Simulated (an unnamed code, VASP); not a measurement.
# BN: VASP beside the unnamed code

```
B N
1.0
     2.21463    0.00000    0.00000
    -1.10732    2.15498    0.00000
     0.00000    0.00000    6.25690
B N
2 2
Cartesian
  0.0000 1.3850 1.5642
  1.1073 0.7700 4.6927
  0.0000 1.5362 4.6927
  1.1073 0.6188 1.5642
```

Change from the starting cell: normal strain along x -0.1100, normal strain along z -0.0367.

Alike in both runs: functional LDA; k mesh 12 × 12 × 4; occupations gaussian, width 0.05 eV; no spin polarisation.

The unnamed code relaxed the structure, and its values are those at the end. VASP's run is a single point on that final structure, the one shown.

|  | VASP | unnamed code |
| --- | --- | --- |
| version | VASP 6.6.1 | unnamed code |
| potentials or method | VASP PAW LDA potentials, release 64 (B, N), cutoff 520 eV | scalar-relativistic, plane waves, PAW |
| valence electrons in the cell | 16 | 16 |

VASP gave:

| Item | Value |
| --- | --- |
| gap on the k mesh at the Fermi level (eV) | 3.41 |
| least direct gap on the mesh (eV) | 4.65 |
| pressure (GPa) | 59.9 |
| rms of the force components (eV/Å) | 0.006 |

Question: Which values does the unnamed code return?

Answer: gap on the k mesh at the Fermi level (eV): 3.43; least direct gap on the mesh (eV): 4.66; pressure (GPa): 59.2; rms of the force components (eV/Å): 0.000.

LDA's correlation is that of Perdew and Zunger in VASP and of Perdew and Wang (1992) in the unnamed code. Both programs put the cell under a high pressure, so it lies far from rest at this level. The unnamed code's warnings: stress scf threshold loose.

Cost of the runs:

- unnamed code: 15 s of wall time on 1 thread of an Intel Xeon 6975P-C (Granite Rapids), started by `dft run input.yaml --threads 1 --pin off --max-ram 2048MiB --backend cpu --events-out ev --progress --plain --runs-dir out`.

Each time is that of a single run on a host shared with other jobs, which can slow it. The unnamed code's time covers its whole relaxation, of 8 steps. The unnamed code was a development build.
